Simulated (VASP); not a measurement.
# RaCl2 (P-3m1) in VASP: notebook

Runs on RaCl2. Level: PBE+D3(BJ). Tasks: single point, relaxation of shape and atoms at fixed volume.

Program: VASP 6.6.1. These are calculated values, not measurements. Logs are shortened: lines on timing, memory, paths and dates and some standing lists are left out, and cuts for length are marked.

## 1. The cell of the first run

The structure is trigonal, space group P-3m1 (No. 164). The conventional cell has a = 4.959 Å, b = 4.959 Å, c = 6.188 Å, α = 90.00°, β = 90.00°, γ = 120.00°. Within 4.2 Å of Ra (site symmetry -3m) lie 6 Cl at 3.18 Å. Within 4.2 Å of Cl (site symmetry 3m) lie 3 Ra at 3.18 Å and 3 Cl at 3.99 Å.

## 2. Single point, PBE+D3(BJ)

Contents of INCAR:

```
SYSTEM = RaCl2
  ALGO = Normal
  EDIFF = 1E-7
  ENCUT = 520
  GGA = PE
  ISIF = 2
  ISMEAR = 0
  IVDW = 12
  LASPH = .True.
  LCHARG = .False.
  LREAL = .False.
  LWAVE = .False.
  NBANDS = 19
  NELM = 100
  PREC = Accurate
  SIGMA = 0.02
```

Contents of KPOINTS:

```
k-points
0
Gamma
  6 6 4
  0 0 0
```

Contents of POSCAR:

```
RaCl2
1.0
    4.9589980682     -0.0000000001      0.0000000000
   -2.4794990340      4.2946183044      0.0000000000
    0.0000000000      0.0000000000      6.1882791040
Ra Cl
1 2
Direct
    0.0000000000      0.0000000000      0.0000000000
    0.3333333333      0.6666666667      0.2241277682
    0.6666666667      0.3333333333      0.7758722318
```

Potentials or basis: VASP PAW PBE potentials, release 64 (Ra_sv, Cl).

The run is started by

```console
cat potpaw_PBE.64/Ra_sv/POTCAR potpaw_PBE.64/Cl/POTCAR > POTCAR
mpirun -np 1 vasp_std > vasp.out
```

OUTCAR:

```text
SYSTEM = RaCl2
   EDIFF = 1E-7
   ENCUT = 520
   GGA = PE
   ISIF = 2
   ISMEAR = 0
   IVDW = 12
   LASPH = .True.
   LREAL = .False.
   NELM = 100
   PREC = Accurate
 IVDW          = 12

 ion  position               nearest neighbor table
   1  0.000  0.000  0.000-
   2  0.333  0.667  0.224-
   3  0.667  0.333  0.776-

  LATTYP: Found a hexagonal cell.
 ALAT       =     4.9589980682
 C/A-ratio  =     1.2478889927

  Lattice vectors:

 A1 = (   4.9589980682,  -0.0000000001,   0.0000000000)
 A2 = (  -2.4794990340,   4.2946183044,   0.0000000000)
 A3 = (   0.0000000000,   0.0000000000,   6.1882791040)

Analysis of symmetry for initial positions (statically):
=====================================================================
 Subroutine PRICEL returns:
 Original cell was already a primitive cell.

 Routine SETGRP: Setting up the symmetry group for a
 hexagonal supercell.

 Subroutine GETGRP returns: Found 12 space group operations
 (whereof 12 operations were pure point group operations)
 out of a pool of 24 trial point group operations.

The static configuration has the point symmetry D_3d.

Analysis of symmetry for dynamics (positions and initial velocities):
=====================================================================
 Subroutine PRICEL returns:
 Original cell was already a primitive cell.

 Routine SETGRP: Setting up the symmetry group for a
 hexagonal supercell.

 Subroutine GETGRP returns: Found 12 space group operations
 (whereof 12 operations were pure point group operations)
 out of a pool of 24 trial point group operations.

The dynamic configuration has the point symmetry D_3d.

 Subroutine INISYM returns: Found 12 space group operations
 (whereof 12 operations are pure point group operations),
 and found     1 'primitive' translations

----------------------------------------------------------------------------------------

                                     Primitive cell

  volume of cell :     131.7918

  direct lattice vectors                    reciprocal lattice vectors
     4.958998068 -0.000000000  0.000000000     0.201653638  0.116424782  0.000000000
    -2.479499034  4.294618304  0.000000000     0.000000000  0.232849564  0.000000000
     0.000000000  0.000000000  6.188279104     0.000000000  0.000000000  0.161595814

  length of vectors
     4.958998068  4.958998068  6.188279104     0.232849564  0.232849564  0.161595814

  position of ions in fractional coordinates (direct lattice)
     0.000000000  0.000000000  0.000000000
     0.333333333  0.666666667  0.224127768
     0.666666667  0.333333333  0.775872232

  ion indices of the primitive-cell ions
   primitive index   ion index
                 1           1
                 2           2
                 3           3

----------------------------------------------------------------------------------------

 KPOINTS: k-points

Automatic generation of k-mesh.
 Grid dimensions read from file:
 generate k-points for:    6    6    4

 Generating k-lattice:

  Cartesian coordinates                     Fractional coordinates (reciprocal lattice)
     0.033608940  0.019404130  0.000000000     0.166666667  0.000000000  0.000000000
     0.000000000  0.038808261  0.000000000     0.000000000  0.166666667  0.000000000
     0.000000000  0.000000000  0.040398954     0.000000000  0.000000000  0.250000000

  Length of vectors
     0.038808261  0.038808261  0.040398954

  Shift w.r.t. Gamma in fractional coordinates (k-lattice)
     0.000000000  0.000000000  0.000000000

 Subroutine IBZKPT returns following result:
 ===========================================

 Found     24 irreducible k-points:

 Following reciprocal coordinates:
            Coordinates               Weight
  0.000000  0.000000  0.000000      1.000000
  0.166667  0.000000  0.000000      6.000000
  0.333333  0.000000  0.000000      6.000000
  0.500000  0.000000  0.000000      3.000000
  0.166667  0.166667  0.000000      6.000000
  0.333333  0.166667  0.000000     12.000000
[... 16 lines left out ...]
  0.333333  0.166667  0.500000     12.000000
  0.333333  0.333333  0.500000      2.000000
   k-points           NKPTS =     24   k-points in BZ     NKDIM =     24   number of bands    NBANDS=     19
   number of dos      NEDOS =    301   number of ions     NIONS =      3
   total plane-waves  NPLWV =  76800
   dimension x,y,z NGX =    40 NGY =   40 NGZ =   48
   dimension x,y,z NGXF=    80 NGYF=   80 NGZF=   96
   ions per type =               1   2
   NGX,Y,Z   is equivalent  to a cutoff of  13.41, 13.41, 12.90 a.u.
   NGXF,Y,Z  is equivalent  to a cutoff of  26.82, 26.82, 25.79 a.u.
 SYSTEM =  RaCl2
   PREC   = accura    normal or accurate (medium, high low for compatibility)
   ISTART =      0    job   : 0-new  1-cont  2-samecut
   ICHARG =      2    charge: 1-file 2-atom 10-const
   ISPIN  =      1    spin polarized calculation?
   LNONCOLLINEAR =      F non collinear calculations
   LSORBIT =      F    spin-orbit coupling
   LASPH  =      T    aspherical Exc in radial PAW
   ENCUT  =  520.0 eV  38.22 Ry    6.18 a.u.   9.22  9.22 11.51*2*pi/ulx,y,z
   NELM   =    100;   NELMIN=  2; NELMDL= -5     # of ELM steps
   EDIFF  = 0.1E-06   stopping-criterion for ELM
   LREAL  =      F    real-space projection
   EDIFFG = 0.1E-05   stopping-criterion for IOM
   NSW    =      0    number of steps for IOM
   IBRION =     -1    ionic relax: 0-MD 1-quasi-New 2-CG
   NFREE  =      0    steps in history (QN), initial steepest desc. (CG)
   ISIF   =      2    stress and relaxation
   ISYM   =      2    0-nonsym 1-usesym 2-fastsym
   POTIM  = 0.5000    time-step for ionic-motion
   TEBEG  =    0.0;   TEEND  =   0.0 temperature during run
   PSTRESS=    0.0 pullay stress
   NELECT =      24.0000    total number of electrons
   NUPDOWN=      -1.0000    fix difference up-down
   EMIN   =  10.00;   EMAX   =-10.00  energy-range for DOS
   EFERMI =   0.00;   METHOD = LEGACY
   ISMEAR =     0;   SIGMA  =   0.02  broadening in eV -4-tet -1-fermi 0-gaus
   EFERMI_NEDOS =   21; number of points for ismear=-14 and -15
   IALGO  =     38    algorithm
   IMIX   =      4    mixing-type and parameters
     AMIX     =   0.40;   BMIX     =  1.00
     AMIX_MAG =   1.60;   BMIX_MAG =  1.00
  volume/ion in A,a.u.               =      43.93       296.46
  Fermi-wavevector in a.u.,A,eV,Ry     =   0.927931  1.753536 11.715382  0.861056
  Thomas-Fermi vector in A             =   2.054054
   LORBIT       =      0    0 simple, 1 ext, 2 COOP (PROOUT), +10 PAW based schemes
   GGA     = PE    functional components
   LHFCALC =     F    Hartree Fock is set to
   AEXX    =    0.0000 exact exchange contribution
   IVDW    =    12    specifies the selected vdW correction
   LEPSILON=     F    determine dielectric tensor
   LRPA    =     F    only Hartree local field effects (RPA)
 non-spin polarized calculation
 Gauss-broadening in eV      SIGMA  =   0.02
  energy-cutoff  :      520.00
  volume of cell :      131.79
 maximum number of plane-waves:      3570
 NGX is ok and might be reduce to    40
   NGX = 19   NGY = 19   NGZ = 23

 number of electron      23.9999998 magnetization

 Free energy of the ion-electron system (eV)
  ---------------------------------------------------
  ext. energy  EPLUGINS =         0.00000000
  ---------------------------------------------------
  free energy    TOTEN  =       -12.22348403 eV

  energy without entropy =      -12.22348403  energy(sigma->0) =      -12.22348403

 E-fermi :  -1.3632     XC(G=0):  -6.9132

 val. band max:       -1.5418833418   @ k =   0.0000   0.0000   0.0000
 cond. band min:       3.2438890323   @ k =   0.0000   0.0000   0.0000
 fundamental gap:      4.7857723741
 Fermi energy:        -1.3631767216

 k-point     1 :       0.0000    0.0000    0.0000
  band No.  band energies     occupation
      1     -28.4031      2.00000
      2     -13.8330      2.00000
      3     -13.7879      2.00000
      4     -10.1024      2.00000
      5     -10.1024      2.00000
      6      -9.9904      2.00000
[... 11 lines left out ...]
     18       7.3023      0.00000
     19       7.3023      0.00000

 k-point     2 :       0.1667    0.0000    0.0000
  band No.  band energies     occupation
      1     -28.4007      2.00000
      2     -13.8783      2.00000
      3     -13.7745      2.00000
      4     -10.1274      2.00000
      5     -10.0859      2.00000
      6     -10.0125      2.00000
[... 11 lines left out ...]
     18       7.2520      0.00000
     19       7.8343      0.00000

 k-point     3 :       0.3333    0.0000    0.0000
  band No.  band energies     occupation
      1     -28.3959      2.00000
      2     -13.9640      2.00000
      3     -13.7482      2.00000
      4     -10.2094      2.00000
      5     -10.1765      2.00000
      6      -9.8975      2.00000
[... 11 lines left out ...]
     18       7.4402      0.00000
     19       7.8033      0.00000

 k-point     4 :       0.5000    0.0000    0.0000
  band No.  band energies     occupation
      1     -28.3936      2.00000
      2     -14.0051      2.00000
      3     -13.7349      2.00000
      4     -10.2741      2.00000
      5     -10.2005      2.00000
      6      -9.8357      2.00000
[... 11 lines left out ...]
     18       7.7372      0.00000
     19       7.8642      0.00000

 k-point     5 :       0.1667    0.1667    0.0000
  band No.  band energies     occupation
      1     -28.3971      2.00000
      2     -13.9296      2.00000
      3     -13.7700      2.00000
      4     -10.2144      2.00000
      5     -10.0682      2.00000
      6      -9.9857      2.00000
[... 11 lines left out ...]
     18       7.4707      0.00000
     19       8.3208      0.00000
[... 334 lines left out ...]
      2     -13.9921      2.00000
      3     -13.7471      2.00000
      4     -10.2860      2.00000
      5     -10.1989      2.00000
      6      -9.8376      2.00000
[... 11 lines left out ...]
     18       7.0669      0.00000
     19       7.6512      0.00000

 k-point    22 :       0.1667    0.1667    0.5000
  band No.  band energies     occupation
      1     -28.3971      2.00000
      2     -13.9048      2.00000
      3     -13.7963      2.00000
      4     -10.2182      2.00000
      5     -10.0716      2.00000
      6      -9.9839      2.00000
[... 11 lines left out ...]
     18       7.3685      0.00000
     19       7.6692      0.00000

 k-point    23 :       0.3333    0.1667    0.5000
  band No.  band energies     occupation
      1     -28.3935      2.00000
      2     -13.9524      2.00000
      3     -13.7930      2.00000
      4     -10.2726      2.00000
      5     -10.1304      2.00000
      6      -9.9176      2.00000
[... 11 lines left out ...]
     18       7.2391      0.00000
     19       7.6821      0.00000

 k-point    24 :       0.3333    0.3333    0.5000
  band No.  band energies     occupation
      1     -28.3923      2.00000
      2     -13.8826      2.00000
      3     -13.8826      2.00000
      4     -10.2647      2.00000
      5     -10.0350      2.00000
      6     -10.0350      2.00000
[... 11 lines left out ...]
     18       6.8631      0.00000
     19       7.8439      0.00000

------------------------ aborting loop because EDIFF is reached ----------------------------------------

 Edisp (eV)   -0.46223

 E8    (eV) :    -0.2138

  FORCE on cell =-STRESS in cart. coord.  units (eV):
  Direction    XX          YY          ZZ          XY          YZ          ZX
  --------------------------------------------------------------------------------------
  -------------------------------------------------------------------------------------
  Total      -0.51414    -0.51414    -0.53618    -0.00000     0.00000     0.00000
  in kB      -6.25037    -6.25037    -6.51832    -0.00000     0.00000     0.00000
  external pressure =       -6.34 kB  Pullay stress =        0.00 kB

 VOLUME and BASIS-vectors are now :
 -----------------------------------------------------------------------------
  energy-cutoff  :      520.00
  volume of cell :      131.79
      direct lattice vectors                 reciprocal lattice vectors
     4.958998068 -0.000000000  0.000000000     0.201653638  0.116424782  0.000000000
    -2.479499034  4.294618304  0.000000000     0.000000000  0.232849564  0.000000000
     0.000000000  0.000000000  6.188279104     0.000000000  0.000000000  0.161595814

 POSITION                                       TOTAL-FORCE (eV/Angst)
 -----------------------------------------------------------------------------------
      0.00000      0.00000      0.00000        -0.000000      0.000000      0.000000
     -0.00000      2.86308      1.38697        -0.000000      0.000000      0.003163
      2.47950      1.43154      4.80131         0.000000     -0.000000     -0.003163
 -----------------------------------------------------------------------------------
    total drift:                               -0.000000      0.000000     -0.000000

  FREE ENERGIE OF THE ION-ELECTRON SYSTEM (eV)
  ---------------------------------------------------
  free  energy   TOTEN  =       -12.6857102408 eV

  energy  without entropy=      -12.6857102408  energy(sigma->0) =      -12.68571024
```

It took 54 s on 1 thread of Intel Xeon Platinum 8488C (Sapphire Rapids), shared host; peak memory 0.29 GiB.

What came out:

- Free energy: -12.6857 eV
- Pressure: -0.6 GPa
- Largest force: 0.003 eV/Å
- Band gap on the k mesh: 4.79 eV
- Dispersion energy per atom: -0.154 eV

Forces in eV/Å, atoms in the order of the input:
```
Ra   0.000  0.000  0.000
Cl   0.000  0.000  0.003
Cl   0.000  0.000 -0.003
```

Levels at points of the mesh, in eV from the valence-band top:
```csv
k point,band 8,band 9,band 10,band 11,band 12,band 13,band 14,band 15,band 16,band 17
"(0.00, 0.00, 0.00)",-1.06,-1.06,-0.17,-0.17,0.00,4.79,6.83,6.83,7.49,7.89
"(0.50, 0.00, 0.00)",-0.65,-0.35,-0.35,-0.33,-0.28,5.79,6.50,7.61,8.15,8.22
"(0.00, 0.00, 0.50)",-1.02,-0.79,-0.41,-0.23,-0.23,6.21,6.62,6.62,6.99,7.79
"(0.50, 0.00, 0.50)",-0.76,-0.50,-0.26,-0.25,-0.06,6.29,7.28,7.75,7.87,8.04
```

Caveat: spin-orbit coupling is left out, which moves the levels of the heavy elements.

## 3. Relaxation of shape and atoms at fixed volume, PBE+D3(BJ)

Contents of INCAR:

```
SYSTEM = RaCl2
PREC     = Accurate       ! precision mode
ENCUT    = 600            ! plane-wave cutoff, eV
EDIFF    = 1E-6           ! SCF threshold, eV
ISMEAR   = 0              ! smearing method
SIGMA    = 0.02           ! smearing width, eV
LREAL    = .FALSE.        ! projectors in reciprocal space
LASPH    = .TRUE.         ! aspherical terms in the spheres
NELM     = 100            ! most SCF steps
ALGO     = Normal         ! electronic algorithm
ISIF     = 4              ! what is computed and relaxed
LWAVE    = .FALSE.        ! write WAVECAR
LCHARG   = .FALSE.        ! write CHGCAR
GGA      = PE             ! functional
IVDW     = 12             ! dispersion correction
IBRION   = 2              ! ionic algorithm
NSW      = 60             ! ionic steps
EDIFFG   = -0.005         ! ionic threshold
```

Contents of KPOINTS:

```
regular mesh
0
G
  6 6 4
  0 0 0
```

Contents of POSCAR:

```
RaCl2
1.0
    4.8832792668     -0.0000000001      0.0000000000
   -2.4416396333      4.2290438989      0.0000000000
    0.0000000000      0.0000000000      6.3816744857
Ra Cl
1 2
Direct
    0.0000000000      0.0000000000      0.0000000000
    0.3333333333      0.6666666667      0.2126081467
    0.6666666667      0.3333333333      0.7873918533
```

Potentials or basis: VASP PAW PBE potentials, release 64 (Ra_sv, Cl).

The run is started by

```console
cat potpaw_PBE.64/Ra_sv/POTCAR potpaw_PBE.64/Cl/POTCAR > POTCAR
mpirun -np 1 vasp_std > vasp.out
```

Wall time 5.5 min (1 thread of Intel Xeon Platinum 8488C (Sapphire Rapids), shared host); peak memory 0.33 GiB.

It converged, with:

| Item | Value |
| --- | --- |
| Free energy | -12.6855 eV |
| Energy gained by relaxing | 7.9 meV/atom |
| Ionic steps | 9 |
| Pressure after relaxing | -0.6 GPa |
| Band gap on the k mesh | 4.78 eV |
| Dispersion energy per atom | -0.154 eV |

Forces in eV/Å, atoms in the order of the input:
```
Ra   0.000  0.000  0.000
Cl   0.000  0.000  0.002
Cl   0.000  0.000 -0.002
```

Step by step:
```csv
step,energy change (eV),largest force (eV/Å),pressure (GPa),volume (Å³)
1,0.0000,0.1932,0.49,131.79
2,-0.0072,0.1636,0.29,131.79
3,-0.0204,0.0827,-0.28,131.79
4,-0.0099,0.0569,-1.31,131.79
5,-0.0223,0.0415,-0.59,131.79
6,-0.0228,0.0313,-0.60,131.79
7,-0.0234,0.0176,-0.62,131.79
8,-0.0236,0.0105,-0.66,131.79
9,-0.0236,0.0020,-0.64,131.79
```

Final structure:
```yaml
crystal:
  lattice:
    - [4.96160, 0.00000, 0.00000]
    - [-2.48080, 4.29687, 0.00000]
    - [0.00000, 0.00000, 6.18179]
  atoms:
    - { symbol: Ra, position: [0.00000, 0.00000, 0.00000] }
    - { symbol: Cl, position: [0.33333, 0.66667, 0.22425] }
    - { symbol: Cl, position: [0.66667, 0.33333, 0.77575] }
```

Levels at points of the mesh, in eV from the valence-band top:
| k point | band 9 | band 10 | band 11 | band 12 | band 13 | band 14 | band 15 | band 16 |
| --- | --- | --- | --- | --- | --- | --- | --- | --- |
| (0.00, 0.00, 0.00) | -1.06 | -0.17 | -0.17 | 0.00 | 4.78 | 6.83 | 6.83 | 7.48 |
| (0.50, 0.00, 0.00) | -0.36 | -0.35 | -0.33 | -0.28 | 5.78 | 6.50 | 7.61 | 8.14 |
| (0.00, 0.00, 0.50) | -0.79 | -0.42 | -0.24 | -0.24 | 6.21 | 6.61 | 6.61 | 6.99 |
| (0.50, 0.00, 0.50) | -0.50 | -0.26 | -0.25 | -0.06 | 6.29 | 7.28 | 7.74 | 7.87 |

Caveat: spin-orbit coupling is left out, which moves the levels of the heavy elements. A k mesh can miss the band edges.
